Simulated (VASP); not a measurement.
# Ga3MoRu (Pm-3m) in VASP: notebook

Ga3MoRu is run at these levels: PBE; tasks: single point, relaxation of cell and atoms.

Everything below comes from runs of VASP 6.6.1. Logs are shortened: lines on timing, memory, paths and dates and some standing lists are left out, and cuts for length are marked.

### 1 The cell of the first run

It takes space group Pm-3m (No. 221, cubic). Conventional cell: a = 4.753 Å, b = 4.753 Å, c = 4.753 Å, α = 90.00°, β = 90.00°, γ = 90.00°. Ga (site symmetry 4/mmm) has 2 Mo at 2.38 Å within 3.1 Å. Within 3.1 Å of Mo (site symmetry m-3m) lie 6 Ga at 2.38 Å. Within 4.4 Å of Ru (site symmetry m-3m) lie 12 Ga at 3.36 Å and 8 Mo at 4.12 Å.

The cell was generated, and may not be a known phase.

### 2 Single point, PBE

INCAR reads:

```
SYSTEM = Ga3MoRu
  PREC = Accurate
  ENCUT = 500
  EDIFF = 1E-6
  ISMEAR = 0
  SIGMA = 0.1
  LREAL = .FALSE.
  LASPH = .TRUE.
  NELM = 120
  ALGO = Normal
  ISIF = 2
  LWAVE = .FALSE.
  LCHARG = .TRUE.
  GGA = PE
  LELF = .TRUE.
  LVHAR = .TRUE.
  NBANDS = 42
  GGA_COMPAT = .FALSE.
```

KPOINTS reads:

```
Automatic mesh
0
G
  4 4 4
  0 0 0
```

POSCAR reads:

```
Ga3MoRu
1.0
    4.7531557499      0.0000000000      0.0000000000
    0.0000000000      4.7531557499      0.0000000000
    0.0000000000      0.0000000000      4.7531557499
Ga Mo Ru
3 1 1
Direct
    0.5000000000      0.5000000000      0.0000000000
    0.0000000000      0.5000000000      0.5000000000
    0.5000000000      0.0000000000      0.5000000000
    0.5000000000      0.5000000000      0.5000000000
    0.0000000000      0.0000000000      0.0000000000
```

Potentials or basis: VASP PAW PBE potentials, release 64 (Ga_d, Mo_sv, Ru_pv).

Run with:

```console
> cat potpaw_PBE.64/Ga_d/POTCAR potpaw_PBE.64/Mo_sv/POTCAR potpaw_PBE.64/Ru_pv/POTCAR > POTCAR
> mpirun -np 1 vasp_std > vasp.out
```

OUTCAR:

```text
SYSTEM = Ga3MoRu
   PREC = Accurate
   ENCUT = 500
   EDIFF = 1E-6
   ISMEAR = 0
   LREAL = .FALSE.
   LASPH = .TRUE.
   NELM = 120
   ISIF = 2
   GGA = PE

 ion  position               nearest neighbor table
   1  0.500  0.500  0.000-   4 2.38   4 2.38
   2  0.000  0.500  0.500-   4 2.38   4 2.38
   3  0.500  0.000  0.500-   4 2.38   4 2.38
   4  0.500  0.500  0.500-   1 2.38   2 2.38   3 2.38   1 2.38   3 2.38   2 2.38
   5  0.000  0.000  0.000-

  LATTYP: Found a simple cubic cell.
 ALAT       =     4.7531557499

  Lattice vectors:

 A1 = (   4.7531557499,   0.0000000000,   0.0000000000)
 A2 = (   0.0000000000,   4.7531557499,   0.0000000000)
 A3 = (   0.0000000000,   0.0000000000,   4.7531557499)

Analysis of symmetry for initial positions (statically):
=====================================================================
 Subroutine PRICEL returns:
 Original cell was already a primitive cell.

 Routine SETGRP: Setting up the symmetry group for a
 simple cubic supercell.

 Subroutine GETGRP returns: Found 48 space group operations
 (whereof 48 operations were pure point group operations)
 out of a pool of 48 trial point group operations.

The static configuration has the point symmetry O_h .

Analysis of symmetry for dynamics (positions and initial velocities):
=====================================================================
 Subroutine PRICEL returns:
 Original cell was already a primitive cell.

 Routine SETGRP: Setting up the symmetry group for a
 simple cubic supercell.

 Subroutine GETGRP returns: Found 48 space group operations
 (whereof 48 operations were pure point group operations)
 out of a pool of 48 trial point group operations.

The dynamic configuration has the point symmetry O_h .

 Subroutine INISYM returns: Found 48 space group operations
 (whereof 48 operations are pure point group operations),
 and found     1 'primitive' translations

----------------------------------------------------------------------------------------

                                     Primitive cell

  volume of cell :     107.3856

  direct lattice vectors                    reciprocal lattice vectors
     4.753155750  0.000000000  0.000000000     0.210386542  0.000000000  0.000000000
     0.000000000  4.753155750  0.000000000     0.000000000  0.210386542  0.000000000
[... 76 lines left out ...]
   EDIFF  = 0.1E-05   stopping-criterion for ELM
   LREAL  =      F    real-space projection
   EDIFFG = 0.1E-04   stopping-criterion for IOM
   NSW    =      0    number of steps for IOM
   IBRION =     -1    ionic relax: 0-MD 1-quasi-New 2-CG
   NFREE  =      0    steps in history (QN), initial steepest desc. (CG)
   ISIF   =      2    stress and relaxation
   ISYM   =      2    0-nonsym 1-usesym 2-fastsym
   POTIM  = 0.5000    time-step for ionic-motion
   TEBEG  =    0.0;   TEEND  =   0.0 temperature during run
   PSTRESS=    0.0 pullay stress
   NELECT =      67.0000    total number of electrons
   NUPDOWN=      -1.0000    fix difference up-down
   EMIN   =  10.00;   EMAX   =-10.00  energy-range for DOS
   EFERMI =   0.00;   METHOD = LEGACY
   ISMEAR =     0;   SIGMA  =   0.10  broadening in eV -4-tet -1-fermi 0-gaus
   EFERMI_NEDOS =   21; number of points for ismear=-14 and -15
   IALGO  =     38    algorithm
   IMIX   =      4    mixing-type and parameters
     AMIX     =   0.40;   BMIX     =  1.00
     AMIX_MAG =   1.60;   BMIX_MAG =  1.00
  volume/ion in A,a.u.               =      21.48       144.93
  Fermi-wavevector in a.u.,A,eV,Ry     =   1.398893  2.643524 26.625249  1.956901
  Thomas-Fermi vector in A             =   2.522006
   LORBIT       =      0    0 simple, 1 ext, 2 COOP (PROOUT), +10 PAW based schemes
   GGA     = PE    functional components
   LHFCALC =     F    Hartree Fock is set to
   AEXX    =    0.0000 exact exchange contribution
   IVDW    =     0    specifies the selected vdW correction
   LEPSILON=     F    determine dielectric tensor
   LRPA    =     F    only Hartree local field effects (RPA)
 non-spin polarized calculation
 Gauss-broadening in eV      SIGMA  =   0.10
  energy-cutoff  :      500.00
  volume of cell :      107.39
 maximum number of plane-waves:      2800
 NGX is ok and might be reduce to    36

 number of electron      66.9999966 magnetization

 Free energy of the ion-electron system (eV)
  ---------------------------------------------------
  ext. energy  EPLUGINS =         0.00000000
  ---------------------------------------------------
  free energy    TOTEN  =       -22.90551911 eV

  energy without entropy =      -22.87173083  energy(sigma->0) =      -22.88862497

 E-fermi :   4.9714     XC(G=0): -10.6197

 val. band max:        4.8626730515   @ k =   0.5000   0.5000   0.0000
 cond. band min:       5.0083478752   @ k =   0.5000   0.2500   0.0000
 fundamental gap:      0.1456748237
 Fermi energy:         4.9714183112

 k-point     1 :       0.0000    0.0000    0.0000
  band No.  band energies     occupation
      1     -55.0756      2.00000
      2     -36.6786      2.00000
      3     -36.6786      2.00000
      4     -36.6786      2.00000
      5     -29.3275      2.00000
      6     -29.3275      2.00000
[... 439 lines left out ...]
     41      12.4070      0.00000
     42      12.4070      0.00000

------------------------ aborting loop because EDIFF is reached ----------------------------------------

  FORCE on cell =-STRESS in cart. coord.  units (eV):
  Direction    XX          YY          ZZ          XY          YZ          ZX
  --------------------------------------------------------------------------------------
  -------------------------------------------------------------------------------------
  Total        0.2081083      0.2081083      0.2081083     -0.0000000      0.0000000     -0.0000000
  in kB        3.1049445      3.1049445      3.1049445     -0.0000000      0.0000000     -0.0000000
  external PRESSURE =       3.1049445 kB  Pullay stress =       0.0000000 kB

 VOLUME and BASIS-vectors are now :
 -----------------------------------------------------------------------------
  energy-cutoff  :      500.00
  volume of cell :      107.39
      direct lattice vectors                 reciprocal lattice vectors
     4.753155750  0.000000000  0.000000000     0.210386542  0.000000000  0.000000000
     0.000000000  4.753155750  0.000000000     0.000000000  0.210386542  0.000000000
     0.000000000  0.000000000  4.753155750     0.000000000  0.000000000  0.210386542

 POSITION                                       TOTAL-FORCE (eV/Angst)
 -----------------------------------------------------------------------------------
      2.37658      2.37658      0.00000         0.000000      0.000000      0.000000
      0.00000      2.37658      2.37658         0.000000      0.000000      0.000000
      2.37658      0.00000      2.37658         0.000000      0.000000      0.000000
      2.37658      2.37658      2.37658         0.000000      0.000000      0.000000
      0.00000      0.00000      0.00000         0.000000      0.000000      0.000000
 -----------------------------------------------------------------------------------
    total drift:                                0.000000      0.000000      0.000000

  FREE ENERGIE OF THE ION-ELECTRON SYSTEM (eV)
  ---------------------------------------------------
  free  energy   TOTEN  =       -22.9055191115 eV

  energy  without entropy=      -22.8717308323  energy(sigma->0) =      -22.88862497
```

OSZICAR:

```text
N       E                     dE             d eps       ncg     rms          rms(c)
DAV:   1     0.811517518153E+03    0.81152E+03   -0.32291E+04   928   0.253E+03
DAV:   2     0.768792669424E+02   -0.73464E+03   -0.71064E+03   896   0.687E+02
DAV:   3    -0.195209589804E+02   -0.96400E+02   -0.92181E+02   974   0.200E+02
DAV:   4    -0.246685771108E+02   -0.51476E+01   -0.50077E+01   970   0.471E+01
DAV:   5    -0.248644319509E+02   -0.19585E+00   -0.19536E+00  1238   0.813E+00    0.160E+01
DAV:   6    -0.368824688849E+02   -0.12018E+02   -0.28222E+01   898   0.244E+01    0.291E+01
DAV:   7    -0.233982231091E+02    0.13484E+02   -0.15010E+01   954   0.210E+01    0.106E+01
DAV:   8    -0.235401902232E+02   -0.14197E+00   -0.86035E+00   938   0.862E+00    0.731E+00
DAV:   9    -0.229351138843E+02    0.60508E+00   -0.75577E-01   962   0.450E+00    0.181E+00
DAV:  10    -0.229180489371E+02    0.17065E-01   -0.54385E-02   922   0.136E+00    0.132E+00
DAV:  11    -0.229071770899E+02    0.10872E-01   -0.37623E-02   972   0.830E-01    0.345E-01
DAV:  12    -0.229057337315E+02    0.14434E-02   -0.66552E-03  1012   0.548E-01    0.196E-01
DAV:  13    -0.229055177162E+02    0.21602E-03   -0.71030E-04   958   0.172E-01    0.298E-02
DAV:  14    -0.229055228801E+02   -0.51638E-05   -0.78322E-05  1172   0.411E-02    0.317E-02
DAV:  15    -0.229055193924E+02    0.34877E-05   -0.11590E-05   838   0.184E-02    0.972E-03
DAV:  16    -0.229055191115E+02    0.28093E-06   -0.19449E-06   670   0.860E-03
   1 F= -.22905519E+02 E0= -.22888625E+02  d E =-.337883E-01
```

stdout:

```text
POSCAR found type information on POSCAR GaMoRu
 POSCAR found :  3 types and       5 ions
 scaLAPACK will be used
 LDA part: xc-table for (Slater+PW92), standard interpolation
 POSCAR, INCAR and KPOINTS ok, starting setup
 FFT: planning ... GRIDC
 FFT: planning ... GRID_SOFT
 FFT: planning ... GRID
 WAVECAR not read
 entering main loop
```

It took 39 s on 1 thread of Intel Xeon 8481C, shared host; peak memory 0.22 GiB.

Results:

```
Free energy            : -22.9055 eV
Pressure               : 0.3 GPa
Band gap on the k mesh : zero (an odd number of electrons rules out a gap without spin polarisation)
```

### 3 Relaxation of cell and atoms, PBE

This run uses another cell than the first one, of 14.46 Å³/atom.

INCAR reads:

```
SYSTEM = Ga3MoRu
  PREC = Accurate
  ENCUT = 500
  EDIFF = 1E-7
  ISMEAR = 0
  SIGMA = 0.1
  LREAL = .False.
  LASPH = .True.
  NELM = 120
  ALGO = Normal
  ISIF = 3
  LWAVE = .False.
  LCHARG = .False.
  GGA = PE
  IBRION = 2
  NSW = 90
  EDIFFG = -0.04
  GGA_COMPAT = .False.
  NELMIN = 4
```

KPOINTS reads:

```
Automatic mesh
0
Gamma
  4 4 4
  0 0 0
```

POSCAR: that of step 2 with these lines changed.

```diff
@@ -2,5 +2,5 @@
 1.0
-    4.7531557499      0.0000000000      0.0000000000
-    0.0000000000      4.7531557499      0.0000000000
-    0.0000000000      0.0000000000      4.7531557499
+    4.1655494000      0.0000000000      0.0000000000
+    0.0000000000      4.1655494000      0.0000000000
+    0.0000000000      0.0000000000      4.1655494000
 Ga Mo Ru
```

Potentials or basis: VASP PAW PBE potentials, release 64 (Ga_d, Mo_sv, Ru_pv).

Run with:

```console
> cat potpaw_PBE.64/Ga_d/POTCAR potpaw_PBE.64/Mo_sv/POTCAR potpaw_PBE.64/Ru_pv/POTCAR > POTCAR
> mpirun -np 1 vasp_std > vasp.out
```

It took 3.4 min on 1 thread of Intel Xeon 8481C, shared host; peak memory 0.18 GiB.

Results (log left out):

| Quantity | Value |
| --- | --- |
| Free energy | -22.8319 eV |
| Relaxed volume | 21.37 Å³/atom |
| Relaxed cell | a = 4.745 Å, b = 4.745 Å, c = 4.745 Å, α = 90.00°, β = 90.00°, γ = 90.00° |
| Space group after relaxing (to 0.1 Å) | Pm-3m (No. 221) |
| Energy gained by relaxing | 1063.5 meV/atom |
| Ionic steps | 5 |
| Pressure after relaxing | 0.1 GPa |
| Band gap on the k mesh | zero (an odd number of electrons rules out a gap without spin polarisation) |

Step by step:
```
step  energy change (eV)  largest force (eV/Å)  pressure (GPa)  volume (Å³)
   1              0.0000                0.0000           69.54        72.28
   2             -2.5137                0.0000          -11.49       159.80
   3             -5.3109                0.0000           -1.17       108.68
   4             -5.3163                0.0000           -0.49       107.66
   5             -5.3174                0.0000            0.06       106.85
```

Final structure:
```
Ga Mo Ru
1.0
     4.74530    0.00000    0.00000
     0.00000    4.74530    0.00000
     0.00000    0.00000    4.74530
Ga Mo Ru
3 1 1
Direct
  0.50000 0.50000 0.00000
  0.00000 0.50000 0.50000
  0.50000 0.00000 0.50000
  0.50000 0.50000 0.50000
  0.00000 0.00000 0.00000
```

Levels at points of the mesh, in eV from the Fermi level:
| k point | band 29 | band 30 | band 31 | band 32 | band 33 | band 34 | band 35 | band 36 | band 37 | band 38 |
| --- | --- | --- | --- | --- | --- | --- | --- | --- | --- | --- |
| (0.00, 0.00, 0.00) | -0.84 | -0.84 | -0.84 | -0.55 | -0.55 | 0.21 | 0.21 | 0.21 | 2.00 | 3.90 |
| (0.50, 0.00, 0.00) | -1.38 | -1.38 | -1.25 | -0.57 | -0.38 | -0.12 | 1.06 | 1.62 | 1.62 | 3.61 |
| (0.50, 0.50, 0.00) | -1.89 | -1.89 | -0.40 | -0.35 | -0.11 | 0.15 | 0.15 | 1.49 | 1.94 | 2.10 |
| (0.50, 0.50, 0.50) | -3.02 | -1.89 | -1.89 | -0.29 | -0.29 | 0.08 | 0.08 | 0.08 | 0.66 | 2.49 |

Caveat: the k points lie up to 0.33 Å⁻¹ apart in the final cell, too coarse for converged energies and pressures of a metal; the volume moved by over 15 % at a fixed basis, so the end points are rough.

### 4 Single point, PBE, collinear spin, ferromagnetic start

INCAR reads:

```
PREC = Accurate
ENCUT = 500
EDIFF = 1E-6
ISMEAR = 0
SIGMA = 0.1
LREAL = F
LASPH = T
NELM = 200
ALGO = Normal
ISIF = 2
LWAVE = F
LCHARG = F
ISPIN = 2
MAGMOM = 0 0 0 1 1
LORBIT = 11
LMAXMIX = 4
GGA = PE
NBANDS = 46
GGA_COMPAT = F
```

KPOINTS reads:

```
regular mesh
0
Gamma
  4 4 4
```

POSCAR: that of step 3 with these lines changed.

```diff
@@ -2,5 +2,5 @@
 1.0
-    4.1655494000      0.0000000000      0.0000000000
-    0.0000000000      4.1655494000      0.0000000000
-    0.0000000000      0.0000000000      4.1655494000
+    4.7531557499      0.0000000000      0.0000000000
+    0.0000000000      4.7531557499      0.0000000000
+    0.0000000000      0.0000000000      4.7531557499
 Ga Mo Ru
```

Run with:

```console
> cat potpaw_PBE.64/Ga_d/POTCAR potpaw_PBE.64/Mo_sv/POTCAR potpaw_PBE.64/Ru_pv/POTCAR > POTCAR
> mpirun -np 1 vasp_std > vasp.out
```

Run time: 2.1 min. Hardware: 1 thread of Intel Xeon 8481C, shared host; peak memory 0.28 GiB.

Results (log left out):

```
Free energy                                           : -23.2452 eV
Pressure                                              : 2.8 GPa
Net moment                                            : 3.26 μB per cell
Site moments                                          : Ga +0.02; Mo +0.75; Ru +2.27 μB
Valence electrons inside the program's atomic spheres : Ga 11.68; Mo 12.92; Ru 12.17
```

Levels at points of the mesh, in eV from the Fermi level:
Spin up:
| k point | band 31 | band 32 | band 33 | band 34 | band 35 | band 36 | band 37 | band 38 | band 39 | band 40 |
| --- | --- | --- | --- | --- | --- | --- | --- | --- | --- | --- |
| (0.00, 0.00, 0.00) | -0.79 | -0.79 | -0.79 | -0.01 | -0.01 | -0.01 | 1.67 | 4.02 | 4.02 | 4.02 |
| (0.50, 0.00, 0.00) | -1.37 | -1.37 | -1.19 | -0.14 | 0.89 | 1.34 | 1.34 | 3.46 | 4.10 | 4.10 |
| (0.50, 0.50, 0.00) | -1.20 | -1.18 | -1.17 | -0.43 | -0.43 | 1.26 | 2.02 | 2.16 | 2.16 | 5.00 |
| (0.50, 0.50, 0.50) | -1.75 | -1.15 | -1.15 | -0.97 | -0.97 | -0.97 | 0.29 | 2.44 | 2.44 | 2.44 |
Spin down:
```
           k point  band 29  band 30  band 31  band 32  band 33  band 34  band 35  band 36
(0.00, 0.00, 0.00)    -0.23    -0.23    -0.18    -0.18    -0.18     0.89     0.89     0.89
(0.50, 0.00, 0.00)    -0.96    -0.92    -0.92    -0.07     0.19     0.47     1.24     2.10
(0.50, 0.50, 0.00)    -1.41    -1.41    -0.06    -0.02     0.67     0.89     0.89     1.97
(0.50, 0.50, 0.50)    -2.71    -1.46    -1.46     0.04     0.04     0.84     0.84     0.84
```

### 5 Overview

| task | spin | cell | gap on the mesh (eV) | pressure (GPa) |
| --- | --- | --- | --- | --- |
| single point | off | a = 4.753 Å, 5 atoms | none | 0.3 |
| relaxation of cell and atoms | off | relaxed from a = 4.166 Å, 5 atoms | none | 0.1 |
| single point | collinear, ferromagnetic start | a = 4.753 Å, 5 atoms | none | 2.8 |

Alike in all rows: level PBE; potentials or basis VASP PAW PBE potentials, release 64 (Ga_d, Mo_sv, Ru_pv); k mesh 4 × 4 × 4; cutoff (eV) 500; smearing gaussian 0.1 eV.

Caveats: some runs use coarse meshes; the volume moved by over 15 % at a fixed basis, so the end points are rough (at least some runs).

Absolute energies hang on the potentials; compare differences alone.

The gap in the log of VASP goes by the Fermi energy; the results here count the filled bands.